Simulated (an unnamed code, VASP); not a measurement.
## One calculation of SnSe, two programs

The input INCAR:

```
ALGO = Normal ; EDIFF = 1E-8
ENCUT = 400 ; GGA = PS
GGA_COMPAT = False ; ISIF = 2
ISMEAR = -1 ; LASPH = True
LCHARG = False ; LEFG = True
LREAL = False ; LWAVE = False
NBANDS = 17 ; NELM = 120
PREC = Accurate ; SIGMA = 0.01
```

File KPOINTS:

```
k-points
0
Gamma
  7 7 7
```

POSCAR

```
SnSe
1.0
    0.0000000000      3.0702000000      3.0100000000
    3.0702000000      0.0000000000      3.0100000000
    3.0702000000      3.0702000000      0.0000000000
Sn Se
1 1
Direct
    0.0000000000      0.0000000000      0.0000000000
    0.5000000000      0.5000000000      0.5000000000
```

Input for the unnamed code:

```yaml
crystal:
  lattice:
    - [0.0, 3.0702, 3.01]
    - [3.0702, 0.0, 3.01]
    - [3.0702, 3.0702, 0.0]
  atoms:
    - { symbol: Sn, position: [0.0, 0.0, 0.0] }
    - { symbol: Se, position: [0.5, 0.5, 0.5] }
kpoints:
  mp_grid: { grid: [7, 7, 7] }
scf:
  occupations: { method: fermi_dirac, width: 0.01 }
hamiltonian:
  xc: pbesol
  pseudopotentials: { kind: all_electron, datasets: crystal }
output:
  forces: true
  stress: true
  eigenvalues: true
  efg: { contact_densities: true }
```

Change from the starting cell: equal xx and yy strain of +2 %, crystal datasets.

Alike in both runs: task electric field gradients; functional PBEsol; k mesh 7 × 7 × 7; occupations fermi-dirac, width 0.01 eV; no spin polarisation.

|  | VASP | unnamed code |
| --- | --- | --- |
| version | VASP 6.6.1 | unnamed code |
| potentials or method | VASP PAW PBE potentials, release 64 (Sn_d, Se), cutoff 400 eV | all-electron PAW with datasets made for the crystal, scalar-relativistic |

|  | VASP | unnamed code | unnamed code less VASP |
| --- | --- | --- | --- |
| gap on the k mesh at the Fermi level (eV) | 0.74 | 0.74 | +0.002 |
| pressure (GPa) | -3.6 | -3.6 | +0.01 |
| traceless stress, the component that is largest in VASP (GPa) | 1.30 | 1.29 | -0.009 |
| size of Vzz on the site where it differs most (V/Å²) | 26.8 | 28.1 | +1.30 |

VASP's potentials were made for PBE, not for PBEsol. The unnamed code ran all-electron here, and VASP with PAW potentials.

Cost of the runs:

|  | unnamed code | VASP |
| --- | --- | --- |
| wall time | 5 s | not given |
| run on | 1 thread | 1 core |
| processor | Arm Neoverse V2 | Intel Xeon 8259CL |
| launch command | `dft run input.yaml --threads 1 --pin off --max-ram 3072MiB --backend cpu --events-out ev --progress --plain --runs-dir out` | `mpirun -np 1 vasp_std > vasp.out` |

Each time is that of a single run on a host shared with other jobs, which can slow it. A run may also have computed things that aren't shown. The unnamed code was a development build. These times show the scale of the cost.
